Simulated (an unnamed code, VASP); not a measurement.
## Two plane-wave programs on Au

```
CELL_PARAMETERS angstrom
0.00000 2.10315 1.93490
2.10315 0.00000 1.93490
2.10315 2.10315 0.00000
ATOMIC_POSITIONS crystal
Au 0.00000 0.00000 0.00000
```

Alike in both runs: task single point; functional LDA; k mesh 22 × 22 × 22; occupations gaussian, width 0.15 eV; no spin polarisation.

|  | VASP | unnamed code |
| --- | --- | --- |
| version | VASP 6.6.1 | unnamed code |
| potentials or method | VASP PAW LDA potentials, release 64 (Au) | scalar-relativistic, plane waves, PAW |
| plane-wave cutoff (eV) | 520 | 420 |
| valence electrons in the cell | 11 | 19 |

|  | VASP | unnamed code | unnamed code less VASP |
| --- | --- | --- | --- |
| gap on the k mesh at the Fermi level (eV) | none | none | - |
| pressure (GPa) | -5.0 | -5.5 | -0.47 |
| traceless stress, the component that is largest in VASP (GPa) | 0.87 | 0.81 | -0.070 |

LDA's correlation is that of Perdew and Zunger in VASP and of Perdew and Wang (1992) in the unnamed code. A gap of «none» marks a metal or a gap that the smearing closes. VASP's potentials hold 11 valence electrons a cell and the unnamed code's 19, so a difference there can come from the potentials and not from the codes.

Neither program's run includes spin-orbit coupling.
